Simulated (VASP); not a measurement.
Crystal: BP4.

```
B P
1.0
    -2.64101    2.64101    2.64101
     2.64101   -2.64101    2.64101
     2.64101    2.64101   -2.64101
B P
1 4
Cartesian
  0.0000 0.0000 0.0000
  1.1479 1.1479 1.1479
  -1.4931 1.4931 1.4931
  1.4931 1.4931 -1.4931
  1.4931 -1.4931 1.4931
```

The cell was generated, and may not be a known phase.

| Item | Value |
| --- | --- |
| Program | VASP 6.6.1 |
| Task | relaxation of cell and atoms |
| Functional | PBE |
| Potentials or basis | VASP PAW PBE potentials, release 64 (B, P) |
| Cutoff | 500 eV |
| k mesh | 6 × 6 × 6 |
| Occupations | gaussian, width 0.1 eV |
| Spin | no spin polarisation |

At the start: pressure -1.2 GPa; volume 14.74 Å³/atom.

Q: How do energy, volume and symmetry change on relaxing?

A: Over 5 steps the energy falls by 2.5 meV/atom and the volume is 14.39 Å³/atom (-2.3 %); space group I-43m (No. 217, to 0.1 Å) before and after.

Step by step:
| step | energy change (eV) | largest force (eV/Å) | pressure (GPa) | volume (Å³) |
| --- | --- | --- | --- | --- |
| 1 | 0.0000 | 0.0934 | -1.17 | 73.68 |
| 2 | -0.0055 | 0.1385 | 0.23 | 72.54 |
| 3 | -0.0056 | 0.1424 | 0.36 | 72.44 |
| 4 | -0.0096 | 0.0988 | 0.29 | 72.26 |
| 5 | -0.0124 | 0.0056 | 0.21 | 71.96 |

Final structure:
```yaml
crystal:
  lattice:
    - [-2.62022, 2.62022, 2.62022]
    - [2.62022, -2.62022, 2.62022]
    - [2.62022, 2.62022, -2.62022]
  atoms:
    - { symbol: B, position: [0.00000, 0.00000, 0.00000] }
    - { symbol: P, position: [0.44102, 0.44102, 0.44102] }
    - { symbol: P, position: [0.55898, 0.00000, 0.00000] }
    - { symbol: P, position: [0.00000, 0.00000, 0.55898] }
    - { symbol: P, position: [0.00000, 0.55898, 0.00000] }
```

Caveat: an odd number of electrons without spin polarisation forces a metal; a magnetic or distorted state may lie lower.

Run time: the PBE cell relaxation behind this (5 atoms in its input) took 73 s of wall time on one MPI rank of Intel Xeon 8481C. Command: `mpirun -np 1 vasp_std > vasp.out`. The host was shared with other jobs.
